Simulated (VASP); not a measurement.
# Cu36B (a cell with a defect) in VASP: notebook, part 2 of 2

VASP 6.6.1.

## 3. Single point, r2SCAN

Contents of POSCAR:

```
Cu36B
1.0
    0.0000000000      5.4455251000      5.4455251000
    5.4455251000      0.0000000000      5.4455251000
    7.2607001300      7.2607001300      0.0000000000
Cu B
36 1
Direct
    0.0010011300     -0.0033915400     -0.0002544500
   -0.0014730400     -0.0042781300      0.2479192000
    0.0054575800      0.0028532500      0.5018760800
    0.0045629000      0.0002751200      0.7501615700
   -0.0026294600      0.3294632300      0.0010990200
   -0.0053255000      0.3267624400      0.2510757200
    0.0035589200      0.3356499800      0.5001963700
    0.0019831000      0.3340739000      0.7495479000
   -0.0066969000      0.6631968100      0.0033132300
   -0.0139151500      0.6610949000      0.2481570800
    0.0162653600      0.6701795300      0.4957638200
   -0.0010630500      0.6661325800      0.7557290900
    0.3351426000      0.0022806300     -0.0059102600
    0.3311556200     -0.0149006300      0.2538988700
    0.3400911500      0.0147742000      0.5017595600
    0.3380425400      0.0080172100      0.7464079500
    0.3311053100      0.3253917800      0.0033146800
    0.3290054200      0.3181707800      0.2481582700
    0.3380908500      0.3483435400      0.4957680700
    0.3340404500      0.3310266900      0.7557309300
    0.3345335600      0.6666235400     -0.0164096100
    0.3257268700      0.6578112700      0.2057161600
    0.3431219700      0.6752112100      0.5435710500
    0.3347291800      0.6668166700      0.7656664900
    0.6671838600     -0.0007250100      0.0003002000
    0.6656171100     -0.0022939700      0.2496762000
    0.6744691900      0.0065546700      0.4986850100
    0.6717520200      0.0038426600      0.7487529600
    0.6645169300      0.3330924100     -0.0002540300
    0.6636301900      0.3306187100      0.2479200600
    0.6707589500      0.3375488500      0.5018765300
    0.6681846900      0.3366520900      0.7501619600
    0.6701907600      0.6672348400     -0.0059117400
    0.6530187500      0.6632429500      0.2538963500
    0.6826873400      0.6721796000      0.5017588500
    0.6759306400      0.6701309600      0.7464066200
    0.3348622400      0.6669533200      0.3741734700
```

Contents of INCAR.step1:

```
SYSTEM = Cu36B
PREC     = Accurate       ! precision mode
ENCUT    = 520            ! plane-wave cutoff, eV
ISMEAR   = 1              ! smearing method
SIGMA    = 0.1            ! smearing width, eV
LREAL    = Auto         
LASPH    = .TRUE.         ! aspherical terms in the spheres
NELM     = 100            ! most SCF steps
NBANDS   = 224            ! bands
GGA      = PE             ! functional
ALGO     = Normal         ! electronic algorithm
EDIFF    = 1E-4           ! SCF threshold, eV
LWAVE    = .TRUE.         ! write WAVECAR
LCHARG   = .FALSE.        ! write CHGCAR
LUSENCCL = .FALSE.
```

Contents of INCAR.step2:

```
SYSTEM = Cu36B
PREC     = Accurate       ! precision mode
ENCUT    = 520            ! plane-wave cutoff, eV
EDIFF    = 1E-6           ! SCF threshold, eV
ISMEAR   = 1              ! smearing method
SIGMA    = 0.1            ! smearing width, eV
LREAL    = Auto         
LASPH    = .TRUE.         ! aspherical terms in the spheres
NELM     = 100            ! most SCF steps
ALGO     = Normal         ! electronic algorithm
ISIF     = 2              ! what is computed and relaxed
LWAVE    = .FALSE.        ! write WAVECAR
LCHARG   = .FALSE.        ! write CHGCAR
METAGGA  = R2SCAN         ! meta-GGA
LMIXTAU  = .TRUE.       
NBANDS   = 224            ! bands
ISTART   = 1            
LUSENCCL = .FALSE.
```

Contents of KPOINTS:

```
regular mesh
0
G
  3 3 2
  0 0 0
```

Potentials or basis: VASP PAW PBE potentials, release 64 (Cu, B).

Started as:

```console
$ cat potpaw_PBE.64/Cu/POTCAR potpaw_PBE.64/B/POTCAR > POTCAR
$ cp INCAR.step1 INCAR
$ mpirun -np 1 vasp_std > vasp.out
$ cp INCAR.step2 INCAR
$ mpirun -np 1 vasp_std > vasp.out
```

Run time: 18 min. Hardware: 1 × NVIDIA H100 80GB with 1 thread of Intel Xeon Platinum 8481C at 2.70GHz (Sapphire Rapids), shared host; peak memory 1.9 GiB.

It converged, with:

- Free energy: -394.4831 eV
- Pressure: -1.9 GPa
- Largest force: 0.140 eV/Å
- Band gap on the k mesh: zero (an odd number of electrons rules out a gap without spin polarisation)

Forces in eV/Å, atoms in the order of the input:
```
Cu   0.000  0.008 -0.003
Cu   0.007 -0.025 -0.008
Cu   0.029 -0.005  0.006
Cu  -0.010 -0.005  0.003
Cu   0.006  0.004 -0.006
Cu   0.000  0.001  0.002
Cu  -0.002 -0.003 -0.013
Cu  -0.002 -0.002 -0.005
Cu   0.003  0.003 -0.001
Cu  -0.004 -0.011  0.002
Cu   0.007  0.000 -0.026
Cu   0.009  0.003 -0.005
Cu  -0.007 -0.013  0.006
Cu   0.003 -0.013  0.025
Cu   0.013  0.002  0.002
Cu   0.001 -0.005  0.004
Cu   0.002  0.003 -0.003
Cu  -0.009 -0.006  0.001
Cu   0.001  0.006 -0.028
Cu   0.002  0.009 -0.004
Cu   0.032  0.035 -0.005
Cu  -0.100 -0.097  0.009
Cu   0.092  0.095 -0.013
Cu  -0.045 -0.042  0.006
Cu   0.002  0.003  0.011
Cu   0.001  0.001  0.012
Cu  -0.001  0.001 -0.002
Cu  -0.005 -0.006  0.004
Cu   0.008  0.001 -0.005
Cu  -0.025  0.005 -0.009
Cu  -0.002  0.027  0.006
Cu  -0.006 -0.011  0.005
Cu  -0.013 -0.006  0.005
Cu  -0.014  0.002  0.027
Cu   0.002  0.012  0.003
Cu  -0.004  0.002  0.006
B    0.027  0.027 -0.010
```

Stress tensor (GPa, compression positive):
```
-1.13  4.60 -0.59
 4.60 -1.13 -0.59
-0.59 -0.59 -3.30
```

Levels at points of the mesh, in eV from the Fermi level:
```tsv
k point	band 197	band 198	band 199	band 200	band 201	band 202	band 203	band 204
(0.00, 0.00, 0.00)	-0.99	-0.49	0.41	0.73	0.73	0.80	1.01	1.11
(0.00, 0.00, 0.50)	-1.15	-1.15	-1.15	-1.10	-0.11	0.02	0.73	2.12
```

Caveat: the k points lie up to 0.37 Å⁻¹ apart, too coarse for converged energies and pressures of a metal; the PAW data sets were made with another functional, which shifts forces and pressure a little.

## 4. Single point, r2SCAN

Contents of POSCAR:

```
Cu36B
1.0
    0.0000000000      5.4455251000      5.4455251000
    5.4455251000      0.0000000000      5.4455251000
    7.2607001300      7.2607001300      0.0000000000
Cu B
36 1
Direct
    0.0010309000     -0.0009468800     -0.0016288300
   -0.0104052600      0.0118137200      0.2401162700
   -0.0105302900      0.0114525300      0.5097018900
    0.0022084200      0.0002198500      0.7513435200
    0.0011979700      0.3365366300     -0.0026108400
    0.0018806500      0.3350622500      0.2478500400
    0.0017106400      0.3330193300      0.5002082800
    0.0002362300      0.3288474700      0.7539392500
    0.0019954700      0.6668691800     -0.0009373600
    0.0004130100      0.6652361800      0.2499195500
   -0.0109510500      0.6538016900      0.5112385600
    0.0015345500      0.6661166800      0.7506636000
    0.3350158300     -0.0002701600     -0.0008336900
    0.3474636400      0.0125259200      0.2383438400
    0.3359890200      0.0008846500      0.4997663600
    0.3344419100     -0.0008168200      0.7506535800
    0.3360992600      0.3373736300     -0.0043314700
    0.3346033100      0.3331117900      0.2495110800
    0.3342882300      0.3310044600      0.5020836800
    0.3349846600      0.3294590900      0.7525912400
    0.3341566000      0.6658866000     -0.0015535200
    0.3468803800      0.6546080400      0.2400876500
    0.3465686600      0.6542742700      0.5096866100
    0.3354603900      0.6671855600      0.7512231400
    0.6723715900      0.0010461100     -0.0042595800
    0.6682616200     -0.0005914700      0.2495108300
    0.6662355800     -0.0007865600      0.5019193400
    0.6646837900     -0.0001440200      0.7524357100
    0.6666707500      0.3315801900      0.0023962200
    0.6676614400      0.3326964000      0.2497730100
    0.6684699100      0.3333844900      0.5000457000
    0.6696380000      0.3344733900      0.7473471000
    0.6717741300      0.6661916100     -0.0027770300
    0.6700900900      0.6669204400      0.2477342700
    0.6681958300      0.6665774100      0.5001629500
    0.6641121000      0.6649652500      0.7539714100
    0.1682739800      0.8332480600      0.3747246000
```

Contents of INCAR.step1:

```
SYSTEM = Cu36B
ALGO = Normal
EDIFF = 1E-4
ENCUT = 520
GGA = PE
ISMEAR = 1
LASPH = .True.
LCHARG = .False.
LREAL = Auto
LUSENCCL = .False.
LWAVE = .True.
NBANDS = 224
NELM = 60
PREC = Accurate
SIGMA = 0.1
```

Contents of INCAR.step2:

```
SYSTEM = Cu36B
ALGO = Normal
EDIFF = 1E-6
ENCUT = 520
ISIF = 2
ISMEAR = 1
ISTART = 1
LASPH = .True.
LCHARG = .False.
LMIXTAU = .True.
LREAL = Auto
LUSENCCL = .False.
LWAVE = .False.
METAGGA = R2SCAN
NBANDS = 224
NELM = 60
PREC = Accurate
SIGMA = 0.1
```

Contents of KPOINTS:

```
k-points
0
Gamma
  3 3 2
  0 0 0
```

Potentials or basis: VASP PAW PBE potentials, release 64 (Cu, B).

Started as:

```console
$ cat potpaw_PBE.64/Cu/POTCAR potpaw_PBE.64/B/POTCAR > POTCAR
$ cp INCAR.step1 INCAR
$ mpirun -np 1 vasp_std > vasp.out
$ cp INCAR.step2 INCAR
$ mpirun -np 1 vasp_std > vasp.out
```

OUTCAR:

```text
SYSTEM = Cu36B
   EDIFF = 1E-6
   ENCUT = 520
   ISIF = 2
   ISMEAR = 1
   ISTART = 1
   LASPH = .True.
   LREAL = Auto
   METAGGA = R2SCAN
   NELM = 60
   PREC = Accurate

 ion  position               nearest neighbor table
   1  0.001  0.999  0.998-   2 2.49   8 2.52   4 2.53  25 2.54   9 2.55  16 2.56  21 2.57  29 2.57
                            26 2.57  10 2.58  13 2.58   5 2.59
   2  0.990  0.012  0.240-  37 1.95  26 2.48  30 2.48   1 2.49   5 2.50  13 2.57   6 2.58  10 2.58
                            27 2.59  14 2.75  22 2.75   3 2.77  11 2.77
   3  0.989  0.011  0.510-  37 1.95   7 2.48  31 2.48   4 2.49  28 2.50  12 2.57  27 2.58  15 2.58
[... 2466 lines left out ...]
  in kB      -24.3256388    -24.3448654    -26.5227504     14.6602695     -6.5672274     -6.5012908
  external PRESSURE =     -25.0644182 kB  Pullay stress =       0.0000000 kB

 VOLUME and BASIS-vectors are now :
 -----------------------------------------------------------------------------
  energy-cutoff  :      520.00
  volume of cell :      430.61
      direct lattice vectors                 reciprocal lattice vectors
     0.000000000  5.445525100  5.445525100    -0.091818510  0.091818510  0.091818510
     5.445525100  0.000000000  5.445525100     0.091818510 -0.091818510  0.091818510
     7.260700130  7.260700130  0.000000000     0.068863882  0.068863882 -0.068863882

 POSITION                                       TOTAL-FORCE (eV/Angst)
 -----------------------------------------------------------------------------------
     12.68924      7.25449      5.44598         0.001871     -0.002399     -0.006668
      1.80774      7.13228      5.45319         0.002915     -0.068896      0.002412
      3.76316      9.08897      5.45055         0.067972     -0.008484     -0.008064
      5.45648      5.46731      0.01322         0.000876     -0.003824      0.004749
      9.07436      7.24827      1.83914        -0.003012      0.001309      0.003426
      3.62415      1.80981      1.83483         0.013304     -0.013964      0.020799
[... 29 lines left out ...]
      9.09545      9.09080      7.23752        -0.003232     -0.003016     -0.003739
      7.25824      3.63710      5.45381         0.001444      0.002450     -0.006002
 -----------------------------------------------------------------------------------
    total drift:                                0.005654      0.022208      0.017045

  FREE ENERGIE OF THE ION-ELECTRON SYSTEM (eV)
  ---------------------------------------------------
  free  energy   TOTEN  =      -395.5633670747 eV

  energy  without entropy=     -395.5649858403  energy(sigma->0) =     -395.56390666
```

OUTCAR.step1:

```text
SYSTEM = Cu36B
   EDIFF = 1E-4
   ENCUT = 520
   GGA = PE
   ISMEAR = 1
[... 2495 lines left out ...]
      9.07436      7.24827      1.83914        -0.001698      0.000860      0.003787
      3.62415      1.80981      1.83483        -0.000397     -0.000427      0.000343
[... 29 lines left out ...]
      9.09545      9.09080      7.23752        -0.001028     -0.000304      0.002318
      7.25824      3.63710      5.45381         0.001480      0.003286     -0.005508
 -----------------------------------------------------------------------------------
    total drift:                                0.001426      0.004084      0.002801

  FREE ENERGIE OF THE ION-ELECTRON SYSTEM (eV)
  ---------------------------------------------------
  free  energy   TOTEN  =      -139.3726986601 eV

  energy  without entropy=     -139.3754345268  energy(sigma->0) =     -139.37361062
```

OSZICAR.step1:

```text
N       E                     dE             d eps       ncg     rms          rms(c)
DAV:   1     0.470306148540E+04    0.47031E+04   -0.15918E+05  4480   0.318E+03
DAV:   2     0.780545691013E+03   -0.39225E+04   -0.38351E+04  4480   0.737E+02
DAV:   3    -0.926443010600E+02   -0.87319E+03   -0.83398E+03  4480   0.330E+02
DAV:   4    -0.172900260726E+03   -0.80256E+02   -0.74296E+02  5352   0.128E+02
DAV:   5    -0.175865327683E+03   -0.29651E+01   -0.28808E+01  6728   0.257E+01    0.480E+01
DAV:   6    -0.151047177778E+03    0.24818E+02   -0.43014E+02  4864   0.154E+02    0.236E+01
DAV:   7    -0.139472905229E+03    0.11574E+02   -0.87170E+01  5096   0.942E+01    0.745E+00
DAV:   8    -0.139461147031E+03    0.11758E-01   -0.11964E+01  4864   0.455E+01    0.222E+00
DAV:   9    -0.139595616585E+03   -0.13447E+00   -0.40099E+00  5096   0.139E+01    0.366E+00
DAV:  10    -0.139395509226E+03    0.20011E+00   -0.84779E-01  4720   0.124E+01    0.159E+00
DAV:  11    -0.139387339961E+03    0.81693E-02   -0.50396E-01  5224   0.774E+00    0.834E-01
DAV:  12    -0.139373645176E+03    0.13695E-01   -0.61088E-02  5408   0.220E+00    0.296E-01
DAV:  13    -0.139372766826E+03    0.87835E-03   -0.22269E-02  5200   0.134E+00    0.151E-01
DAV:  14    -0.139372995394E+03   -0.22857E-03   -0.52551E-03  4928   0.587E-01    0.131E-01
DAV:  15    -0.139372677336E+03    0.31806E-03   -0.15776E-03  4960   0.397E-01    0.534E-02
DAV:  16    -0.139372698660E+03   -0.21325E-04   -0.56855E-04  4336   0.303E-01
   1 F= -.13937270E+03 E0= -.13937361E+03  d E =0.273587E-02
```

It took 17 min on 1 × NVIDIA H100 80GB with 1 thread of Intel Xeon Platinum 8481C at 2.70GHz (Sapphire Rapids), shared host; peak memory 1.9 GiB.

Results:

```
Free energy            : -395.5634 eV
Pressure               : -2.5 GPa
Largest force          : 0.069 eV/Å
Band gap on the k mesh : zero (an odd number of electrons rules out a gap without spin polarisation)
```

Forces on the atoms (eV/Å):
```
Cu   0.002 -0.002 -0.007
Cu   0.003 -0.069  0.002
Cu   0.068 -0.008 -0.008
Cu   0.001 -0.004  0.005
Cu  -0.003  0.001  0.003
Cu   0.013 -0.014  0.021
Cu   0.005  0.002 -0.005
Cu   0.002 -0.002 -0.003
Cu  -0.001  0.000  0.010
Cu  -0.010 -0.010 -0.021
Cu   0.006  0.000 -0.057
Cu   0.014  0.011 -0.016
Cu  -0.011 -0.015  0.018
Cu  -0.003 -0.005  0.054
Cu   0.008  0.008  0.020
Cu   0.002  0.003 -0.008
Cu   0.004  0.010  0.004
Cu  -0.003  0.000  0.007
Cu  -0.019  0.015 -0.014
Cu  -0.003  0.001  0.006
Cu  -0.010  0.002 -0.005
Cu  -0.066  0.000 -0.001
Cu  -0.003  0.063 -0.006
Cu  -0.005  0.006  0.001
Cu   0.006 -0.001  0.005
Cu   0.001 -0.006  0.008
Cu   0.014 -0.013 -0.019
Cu   0.002  0.001  0.002
Cu   0.010  0.014 -0.011
Cu  -0.013 -0.011 -0.005
Cu   0.011  0.013  0.008
Cu  -0.010 -0.011  0.015
Cu   0.003 -0.001 -0.005
Cu  -0.012  0.017  0.017
Cu   0.001  0.006 -0.006
Cu  -0.003 -0.003 -0.004
B    0.001  0.002 -0.006
```

Stress tensor (GPa, compression positive):
```
-2.43  1.47 -0.65
 1.47 -2.43 -0.66
-0.65 -0.66 -2.65
```

Levels at points of the mesh, in eV from the Fermi level:
| k point | band 197 | band 198 | band 199 | band 200 | band 201 | band 202 |
| --- | --- | --- | --- | --- | --- | --- |
| (0.00, 0.00, 0.00) | -0.72 | -0.55 | 0.28 | 0.34 | 0.80 | 0.82 |
| (0.00, 0.00, 0.50) | -1.23 | -1.17 | -1.15 | -1.11 | -0.31 | 0.06 |

Caveat: the k points lie up to 0.37 Å⁻¹ apart, too coarse for converged energies and pressures of a metal; the PAW data sets were made with another functional, which shifts forces and pressure a little.

## 5. Summary

```tsv
cell	gap on the mesh (eV)	pressure (GPa)	largest force (eV/Å)
as given, atomic positions A	none	-2.5	0.06
as given, atomic positions B	none	-1.9	0.14
as given, atomic positions C	none	-2.5	0.07
```

Alike in all rows: task single point; level r2SCAN; potentials or basis VASP PAW PBE potentials, release 64 (Cu, B); no spin polarisation; k mesh 3 × 3 × 2; cutoff (eV) 520; smearing methfessel-paxton 0.1 eV.

Caveats: all runs use coarse meshes; the PAW data sets were made with another functional, which shifts forces and pressure a little.

Absolute energies hang on the potentials; compare differences alone.
